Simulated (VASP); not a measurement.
# Bi2Se3 (R-3m) in VASP: a series of runs

Runs on Bi2Se3. Level: PBEsol. Tasks: single point.

Everything below comes from runs of VASP 6.6.1. Logs are shortened: lines on timing, memory, paths and dates and some standing lists are left out, and cuts for length are marked.

## (1) The cell of the first run

Symmetry: R-3m, No. 166, trigonal system. The conventional cell has a = 3.924 Å, b = 3.924 Å, c = 27.189 Å, α = 90.00°, β = 90.00°, γ = 120.00°. Within 3.6 Å of Bi (site symmetry 3m) lie 6 Se at 2.71 to 2.91 Å. Within 4.1 Å of Se (site symmetry -3m) lie 6 Bi at 2.91 Å and 12 Se at 3.92 to 4.01 Å. Within 3.6 Å of Se (site symmetry 3m) lie 3 Bi at 2.71 Å and 3 Se at 3.33 Å.

## (2) Single point, PBEsol (strain -0.050 along x and y, -0.050 along z)

Input file INCAR:

```
SYSTEM = Bi2Se3
ALGO = Normal ; EDIFF = 1E-6
ENCUT = 500 ; GGA = PS
GGA_COMPAT = .False. ; ISIF = 2
ISMEAR = 0 ; LASPH = .True.
LCHARG = .False. ; LREAL = .False.
LWAVE = .False. ; NBANDS = 32
NELM = 120 ; PREC = Accurate
SIGMA = 0.03
```

Input file KPOINTS:

```
k-points
0
Gamma
  12 12 12
  0 0 0
```

Input file POSCAR:

```
Bi2Se3
1.0
    1.9619119265      1.1327103789      9.0629113651
   -1.9619119265      1.1327103789      9.0629113651
    0.0000000000     -2.2654207577      9.0629113651
Bi Se
2 3
Direct
    0.4002583896      0.4002583896      0.4002583896
    0.5997416104      0.5997416104      0.5997416104
    0.0000000000      0.0000000000      0.0000000000
    0.2116390873      0.2116390873      0.2116390873
    0.7883609127      0.7883609127      0.7883609127
```

Potentials or basis: VASP PAW PBE potentials, release 64 (Bi_d, Se).

Launch:

```
$ cat potpaw_PBE.64/Bi_d/POTCAR potpaw_PBE.64/Se/POTCAR > POTCAR
$ mpirun -np 1 vasp_std > vasp.out
```

OUTCAR:

```text
SYSTEM = Bi2Se3
   EDIFF = 1E-6
   ENCUT = 500
   GGA = PS
   ISIF = 2
   ISMEAR = 0
   LASPH = .True.
   LREAL = .False.
   NELM = 120
   PREC = Accurate

 ion  position               nearest neighbor table
   1  0.400  0.400  0.400-   5 2.71   5 2.71   5 2.71   3 2.91   3 2.91   3 2.91
   2  0.600  0.600  0.600-   4 2.71   4 2.71   4 2.71   3 2.91   3 2.91   3 2.91
   3  0.000  0.000  0.000-   2 2.91   1 2.91   2 2.91   2 2.91   1 2.91   1 2.91
   4  0.212  0.212  0.212-   2 2.71   2 2.71   2 2.71
   5  0.788  0.788  0.788-   1 2.71   1 2.71   1 2.71

  LATTYP: Found a trigonal (rhomboedric) cell.
 ALAT       =     9.3417607345
 COS(alpha) =     0.9117872156

  Lattice vectors:

 A1 = (   1.9619119265,   1.1327103789,   9.0629113651)
 A2 = (  -1.9619119265,   1.1327103789,   9.0629113651)
 A3 = (   0.0000000000,  -2.2654207577,   9.0629113651)

Analysis of symmetry for initial positions (statically):
=====================================================================
 Subroutine PRICEL returns:
 Original cell was already a primitive cell.

 Routine SETGRP: Setting up the symmetry group for a
 trigonal (rhombohedral) supercell.

 Subroutine GETGRP returns: Found 12 space group operations
 (whereof 12 operations were pure point group operations)
 out of a pool of 12 trial point group operations.

The static configuration has the point symmetry D_3d.

Analysis of symmetry for dynamics (positions and initial velocities):
=====================================================================
 Subroutine PRICEL returns:
 Original cell was already a primitive cell.

 Routine SETGRP: Setting up the symmetry group for a
 trigonal (rhombohedral) supercell.

 Subroutine GETGRP returns: Found 12 space group operations
 (whereof 12 operations were pure point group operations)
 out of a pool of 12 trial point group operations.

The dynamic configuration has the point symmetry D_3d.

 Subroutine INISYM returns: Found 12 space group operations
 (whereof 12 operations are pure point group operations),
 and found     1 'primitive' translations

----------------------------------------------------------------------------------------

                                     Primitive cell

  volume of cell :     120.8419

  direct lattice vectors                    reciprocal lattice vectors
     1.961911927  1.132710379  9.062911365     0.254853438  0.147139701  0.036779940
    -1.961911927  1.132710379  9.062911365    -0.254853438  0.147139701  0.036779940
     0.000000000 -2.265420758  9.062911365     0.000000000 -0.294279402  0.036779940

  length of vectors
     9.341760735  9.341760735  9.341760735     0.296568931  0.296568931  0.296568931

  position of ions in fractional coordinates (direct lattice)
     0.400258390  0.400258390  0.400258390
     0.599741610  0.599741610  0.599741610
     0.000000000  0.000000000  0.000000000
     0.211639087  0.211639087  0.211639087
     0.788360913  0.788360913  0.788360913

  ion indices of the primitive-cell ions
   primitive index   ion index
                 1           1
                 2           2
                 3           3
                 4           4
                 5           5

----------------------------------------------------------------------------------------

 KPOINTS: k-points

Automatic generation of k-mesh.
 Grid dimensions read from file:
 generate k-points for:   12   12   12

 Generating k-lattice:

  Cartesian coordinates                     Fractional coordinates (reciprocal lattice)
     0.021237787  0.012261642  0.003064995     0.083333333  0.000000000  0.000000000
    -0.021237787  0.012261642  0.003064995     0.000000000  0.083333333  0.000000000
     0.000000000 -0.024523284  0.003064995    -0.000000000 -0.000000000  0.083333333

  Length of vectors
     0.024714078  0.024714078  0.024714078

  Shift w.r.t. Gamma in fractional coordinates (k-lattice)
     0.000000000  0.000000000  0.000000000

 Subroutine IBZKPT returns following result:
 ===========================================

 Found    189 irreducible k-points:

 Following reciprocal coordinates:
            Coordinates               Weight
  0.000000  0.000000  0.000000      1.000000
  0.083333 -0.000000  0.000000      6.000000
  0.166667 -0.000000 -0.000000      6.000000
  0.250000  0.000000  0.000000      6.000000
  0.333333  0.000000  0.000000      6.000000
  0.416667  0.000000  0.000000      6.000000
[... 16 lines left out ...]
  0.500000  0.166667  0.000000     12.000000
 -0.416667  0.166667  0.000000     12.000000
 [... further k-points ...]
   k-points           NKPTS =    189   k-points in BZ     NKDIM =    189   number of bands    NBANDS=     32
   number of dos      NEDOS =    301   number of ions     NIONS =      5
   total plane-waves  NPLWV = 343000
   dimension x,y,z NGX =    70 NGY =   70 NGZ =   70
   dimension x,y,z NGXF=   140 NGYF=  140 NGZF=  140
   ions per type =               2   3
   NGX,Y,Z   is equivalent  to a cutoff of  12.46, 12.46, 12.46 a.u.
   NGXF,Y,Z  is equivalent  to a cutoff of  24.91, 24.91, 24.91 a.u.
 SYSTEM =  Bi2Se3
   PREC   = accura    normal or accurate (medium, high low for compatibility)
   ISTART =      0    job   : 0-new  1-cont  2-samecut
   ICHARG =      2    charge: 1-file 2-atom 10-const
   ISPIN  =      1    spin polarized calculation?
   LNONCOLLINEAR =      F non collinear calculations
   LSORBIT =      F    spin-orbit coupling
   LASPH  =      T    aspherical Exc in radial PAW
   ENCUT  =  500.0 eV  36.75 Ry    6.06 a.u.  17.03 17.03 17.03*2*pi/ulx,y,z
   NELM   =    120;   NELMIN=  2; NELMDL= -5     # of ELM steps
   EDIFF  = 0.1E-05   stopping-criterion for ELM
   LREAL  =      F    real-space projection
   EDIFFG = 0.1E-04   stopping-criterion for IOM
   NSW    =      0    number of steps for IOM
   IBRION =     -1    ionic relax: 0-MD 1-quasi-New 2-CG
   NFREE  =      0    steps in history (QN), initial steepest desc. (CG)
   ISIF   =      2    stress and relaxation
   ISYM   =      2    0-nonsym 1-usesym 2-fastsym
   POTIM  = 0.5000    time-step for ionic-motion
   TEBEG  =    0.0;   TEEND  =   0.0 temperature during run
   PSTRESS=    0.0 pullay stress
   NELECT =      48.0000    total number of electrons
   NUPDOWN=      -1.0000    fix difference up-down
   EMIN   =  10.00;   EMAX   =-10.00  energy-range for DOS
   EFERMI =   0.00;   METHOD = LEGACY
   ISMEAR =     0;   SIGMA  =   0.03  broadening in eV -4-tet -1-fermi 0-gaus
   EFERMI_NEDOS =   21; number of points for ismear=-14 and -15
   IALGO  =     38    algorithm
   IMIX   =      4    mixing-type and parameters
     AMIX     =   0.40;   BMIX     =  1.00
     AMIX_MAG =   1.60;   BMIX_MAG =  1.00
  volume/ion in A,a.u.               =      24.17       163.10
  Fermi-wavevector in a.u.,A,eV,Ry     =   1.203417  2.274128 19.704125  1.448212
  Thomas-Fermi vector in A             =   2.339171
   LORBIT       =      0    0 simple, 1 ext, 2 COOP (PROOUT), +10 PAW based schemes
   GGA     = PS    functional components
   LHFCALC =     F    Hartree Fock is set to
   AEXX    =    0.0000 exact exchange contribution
   IVDW    =     0    specifies the selected vdW correction
   LEPSILON=     F    determine dielectric tensor
   LRPA    =     F    only Hartree local field effects (RPA)
 non-spin polarized calculation
 Gauss-broadening in eV      SIGMA  =   0.03
  energy-cutoff  :      500.00
  volume of cell :      120.84
 maximum number of plane-waves:      3090
 NGX is ok and might be reduce to    70

 number of electron      47.9999997 magnetization

 Free energy of the ion-electron system (eV)
  ---------------------------------------------------
  ext. energy  EPLUGINS =         0.00000000
  ---------------------------------------------------
  free energy    TOTEN  =       -21.27954221 eV

  energy without entropy =      -21.27953434  energy(sigma->0) =      -21.27953827

 E-fermi :   7.0009     XC(G=0): -10.4250

 val. band max:        6.9722623798   @ k =   0.0000   0.0000   0.0000
 cond. band min:       7.0295439091   @ k =   0.0000   0.0000   0.0000
 fundamental gap:      0.0572815293
 Fermi energy:         7.0009031412

 k-point     1 :       0.0000    0.0000    0.0000
  band No.  band energies     occupation
      1     -16.3949      2.00000
      2     -16.3949      2.00000
      3     -16.3897      2.00000
      4     -16.3897      2.00000
      5     -16.3641      2.00000
      6     -16.3591      2.00000
[... 24 lines left out ...]
     31      12.3427      0.00000
     32      13.5734      0.00000

 k-point     2 :       0.0833   -0.0000    0.0000
  band No.  band energies     occupation
      1     -16.3979      2.00000
      2     -16.3921      2.00000
      3     -16.3920      2.00000
      4     -16.3870      2.00000
      5     -16.3621      2.00000
      6     -16.3572      2.00000
[... 24 lines left out ...]
     31      12.2358      0.00000
     32      12.7070      0.00000

 k-point     3 :       0.1667   -0.0000   -0.0000
  band No.  band energies     occupation
      1     -16.4068      2.00000
      2     -16.3991      2.00000
      3     -16.3851      2.00000
      4     -16.3802      2.00000
      5     -16.3584      2.00000
      6     -16.3529      2.00000
[... 24 lines left out ...]
     31      11.4343      0.00000
     32      12.4887      0.00000

 k-point     4 :       0.2500    0.0000    0.0000
  band No.  band energies     occupation
      1     -16.4200      2.00000
      2     -16.4097      2.00000
      3     -16.3783      2.00000
      4     -16.3728      2.00000
      5     -16.3619      2.00000
      6     -16.3527      2.00000
[... 24 lines left out ...]
     31      11.5962      0.00000
     32      12.8213      0.00000

 k-point     5 :       0.3333    0.0000    0.0000
  band No.  band energies     occupation
      1     -16.4339      2.00000
      2     -16.4208      2.00000
      3     -16.3753      2.00000
      4     -16.3677      2.00000
      5     -16.3670      2.00000
      6     -16.3575      2.00000
[... 584 lines left out ...]
     31      11.5151      0.00000
     32      11.6805      0.00000

 k-point    22 :       0.4167    0.1667    0.0000
  band No.  band energies     occupation
      1     -16.4272      2.00000
      2     -16.4173      2.00000
      3     -16.3826      2.00000
      4     -16.3746      2.00000
      5     -16.3596      2.00000
      6     -16.3538      2.00000
[... 24 lines left out ...]
     31      11.9807      0.00000
     32      12.3906      0.00000

 k-point    23 :       0.5000    0.1667    0.0000
  band No.  band energies     occupation
      1     -16.4336      2.00000
      2     -16.4216      2.00000
      3     -16.3853      2.00000
      4     -16.3732      2.00000
      5     -16.3621      2.00000
      6     -16.3545      2.00000
[... 24 lines left out ...]
     31      12.0510      0.00000
     32      12.4749      0.00000

 k-point    24 :      -0.4167    0.1667    0.0000
  band No.  band energies     occupation
      1     -16.4361      2.00000
      2     -16.4231      2.00000
      3     -16.3864      2.00000
      4     -16.3728      2.00000
      5     -16.3630      2.00000
      6     -16.3551      2.00000
[... 24 lines left out ...]
     31      11.7755      0.00000
     32      12.6034      0.00000

 [... further k-points ...]

------------------------ aborting loop because EDIFF is reached ----------------------------------------

  FORCE on cell =-STRESS in cart. coord.  units (eV):
  Direction    XX          YY          ZZ          XY          YZ          ZX
  --------------------------------------------------------------------------------------
  -------------------------------------------------------------------------------------
  Total       10.5918504     10.5918504     10.4766910      0.0000000      0.0000000      0.0000000
  in kB      140.4316672    140.4316672    138.9048296      0.0000000      0.0000000      0.0000000
  external PRESSURE =     139.9227213 kB  Pullay stress =       0.0000000 kB

 VOLUME and BASIS-vectors are now :
 -----------------------------------------------------------------------------
  energy-cutoff  :      500.00
  volume of cell :      120.84
      direct lattice vectors                 reciprocal lattice vectors
     1.961911927  1.132710379  9.062911365     0.254853438  0.147139701  0.036779940
    -1.961911927  1.132710379  9.062911365    -0.254853438  0.147139701  0.036779940
     0.000000000 -2.265420758  9.062911365     0.000000000 -0.294279402  0.036779940

 POSITION                                       TOTAL-FORCE (eV/Angst)
 -----------------------------------------------------------------------------------
      0.00000      0.00000     10.88252         0.000000     -0.000000     -0.512834
      0.00000      0.00000     16.30622         0.000000      0.000000      0.512834
      0.00000      0.00000      0.00000         0.000000      0.000000      0.000000
      0.00000      0.00000      5.75420         0.000000     -0.000000     -1.469478
      0.00000      0.00000     21.43454         0.000000      0.000000      1.469478
 -----------------------------------------------------------------------------------
    total drift:                                0.000000      0.000000      0.000000

  FREE ENERGIE OF THE ION-ELECTRON SYSTEM (eV)
  ---------------------------------------------------
  free  energy   TOTEN  =       -21.2795422109 eV

  energy  without entropy=      -21.2795343368  energy(sigma->0) =      -21.27953827
```

Wall time 57 min (1 thread of Intel Xeon Platinum 8488C (Sapphire Rapids), shared host); peak memory 1 GiB.

What came out:

| Item | Value |
| --- | --- |
| Free energy | -21.2795 eV |
| Pressure | 14.0 GPa |
| Largest force | 1.469 eV/Å |
| Band gap on the k mesh | 0.06 eV |

Forces on the atoms (eV/Å):
```
Bi   0.000  0.000 -0.513
Bi   0.000  0.000  0.513
Se   0.000  0.000  0.000
Se   0.000  0.000 -1.469
Se   0.000  0.000  1.469
```

Caveat: the cell differs from its parent crystal (strain -0.050 along x and y, -0.050 along z); the cell stands under pressure; the PAW data sets were made with another functional, which shifts forces and pressure a little; spin-orbit coupling is left out, which moves the levels of the heavy elements. A k mesh can miss the band edges.

## (3) Single point, PBEsol (strain -0.025 along x and y, +0.050 along z)

Input file INCAR:

```
PREC = Accurate
ENCUT = 500
EDIFF = 1E-6
ISMEAR = 0
SIGMA = 0.03
LREAL = False
LASPH = True
NELM = 120
ALGO = Normal
ISIF = 2
LWAVE = False
LCHARG = True
GGA = PS
LELF = True
LVHAR = True
NBANDS = 32
GGA_COMPAT = False
```

Input file KPOINTS:

```
Automatic mesh
0
Gamma
  12 12 12
```

POSCAR, as its differences from that of step 2:

```diff
@@ -2,5 +2,5 @@
 1.0
-    1.9619119265      1.1327103789      9.0629113651
-   -1.9619119265      1.1327103789      9.0629113651
-    0.0000000000     -2.2654207577      9.0629113651
+    2.0135411877      1.1625185467     10.0169020351
+   -2.0135411877      1.1625185467     10.0169020351
+    0.0000000000     -2.3250370935     10.0169020351
 Bi Se
```

Potentials or basis: VASP PAW PBE potentials, release 64 (Bi_d, Se).

Launch:

```
$ cat potpaw_PBE.64/Bi_d/POTCAR potpaw_PBE.64/Se/POTCAR > POTCAR
$ mpirun -np 1 vasp_std > vasp.out
```

Run time: 69 min. Hardware: 1 thread of Intel Xeon Platinum 8259CL at 2.50GHz (Skylake/Cascade Lake), shared host; peak memory 1.4 GiB.

The run converged. Its results:

```yaml
Free_energy: -21.9807 eV
Pressure: 0.1 GPa
Largest_force: 0.188 eV/Å
Band_gap_on_the_k_mesh: 0.37 eV
```

Forces on the atoms (eV/Å):
```
Bi   0.000  0.000 -0.056
Bi   0.000  0.000  0.056
Se   0.000  0.000  0.000
Se   0.000  0.000  0.188
Se   0.000  0.000 -0.188
```

Stress tensor (GPa, compression positive):
```
 1.21  0.00  0.00
 0.00  1.21  0.00
 0.00  0.00 -2.11
```

Levels at points of the mesh, in eV from the valence-band top:
| k point | band 20 | band 21 | band 22 | band 23 | band 24 | band 25 | band 26 | band 27 | band 28 | band 29 |
| --- | --- | --- | --- | --- | --- | --- | --- | --- | --- | --- |
| (0.00, 0.00, 0.00) | -1.73 | -1.73 | -1.11 | -1.11 | 0.00 | 0.37 | 1.53 | 1.53 | 2.22 | 2.64 |
| (0.50, 0.00, 0.00) | -3.24 | -2.96 | -2.52 | -1.32 | -0.79 | 0.66 | 1.74 | 2.48 | 2.67 | 3.73 |
| (0.50, 0.50, 0.00) | -2.59 | -2.24 | -2.02 | -1.65 | -1.51 | 0.82 | 1.68 | 2.31 | 2.74 | 3.25 |
| (0.50, 0.50, 0.50) | -1.51 | -1.45 | -1.24 | -1.24 | -0.70 | 0.80 | 1.76 | 1.76 | 2.18 | 2.39 |

Caveat: the cell differs from its parent crystal (strain -0.025 along x and y, +0.050 along z); the PAW data sets were made with another functional, which shifts forces and pressure a little; spin-orbit coupling is left out, which moves the levels of the heavy elements. A k mesh can miss the band edges.
